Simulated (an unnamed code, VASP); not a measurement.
**Two plane-wave programs on Ta4Cu**

INCAR

```
PREC = Accurate
ENCUT = 600
EDIFF = 1E-6
ISMEAR = 0
SIGMA = 0.1
LREAL = F
LASPH = T
NELM = 100
ALGO = Fast
ISIF = 3
LWAVE = F
LCHARG = F
GGA = PE
IBRION = 2
NSW = 90
EDIFFG = -0.04
```

Contents of KPOINTS:

```
Automatic mesh
0
Gamma
  4 4 4
```

File POSCAR:

```
Ta4Cu
1.0
    4.3362958300      0.0000000000      0.0000000000
    0.0000000000      4.3362958300      0.0000000000
    0.0000000000      0.0000000000      4.3362958300
Ta Cu
4 1
Direct
    0.0000000000      0.0000000000      0.0000000000
    0.5000000000      0.5000000000      0.0000000000
    0.5000000000      0.0000000000      0.5000000000
    0.0000000000      0.5000000000      0.5000000000
    0.5000000000      0.5000000000      0.5000000000
```

Input for the unnamed code:

```yaml
crystal:
  lattice:
    - [4.33629583, 0.0, 0.0]
    - [0.0, 4.33629583, 0.0]
    - [0.0, 0.0, 4.33629583]
  atoms:
    - { symbol: Ta, position: [0.0, 0.0, 0.0] }
    - { symbol: Ta, position: [0.5, 0.5, 0.0] }
    - { symbol: Ta, position: [0.5, 0.0, 0.5] }
    - { symbol: Ta, position: [0.0, 0.5, 0.5] }
    - { symbol: Cu, position: [0.5, 0.5, 0.5] }
basis:
  ecutwfc: 420
kpoints:
  mp_grid: { grid: [4, 4, 4] }
hamiltonian:
  xc: pbe
scf:
  occupations: { method: gaussian, width: 0.1 }
  lower_state_search: "off"
output:
  forces: true
  stress: true
  eigenvalues: true
relax:
  adjacent_minimum: "off"
  f_tol: 0.04
  max_steps: 70
  cell: { stress_tol: 0.4 }
```

Change from the starting cell: species swapped into the Mn4N type (Pm-3m, No. 221).

Alike in both runs: task relaxation of cell and atoms; functional PBE; k mesh 4 × 4 × 4; occupations gaussian, width 0.1 eV; no spin polarisation.

```csv
,VASP,unnamed code
version,VASP 6.6.1,unnamed code
potentials or method,"VASP PAW PBE potentials, release 64 (Ta_pv, Cu), cutoff 600 eV","scalar-relativistic, plane waves, PAW"
valence electrons in the cell,55,71
```

```csv
,VASP,unnamed code,unnamed code less VASP
"gap on the k mesh at the Fermi level, each at its own relaxed structure (eV)",none,none,-
relaxed volume (Å³/atom),19.74,19.72,-0.014
relaxed length of the cell vector where the two differ most in proportion (Å),4.621,4.620,-0.0011
```

A gap of «none» marks a metal or a gap that the smearing closes. VASP's potentials hold 55 valence electrons a cell and the unnamed code's 71, so a difference there can come from the potentials and not from the codes.

The k mesh is coarse, so the values compare programs but aren't converged. Neither program's run includes spin-orbit coupling. Noted on VASP's run: the volume moved by over 15 %.

Cost of the runs:

- unnamed code: 12 s of wall time on 1 thread of an Arm Neoverse V2, started by `dft run input.yaml --threads 1 --pin off --max-ram 2560MiB --backend cpu --events-out ev --progress --plain --runs-dir out`.

Each time is that of a single run on a host shared with other jobs, which can slow it. The unnamed code's time covers its whole relaxation, of 5 steps. The unnamed code was a development build. These times show the scale of the cost.
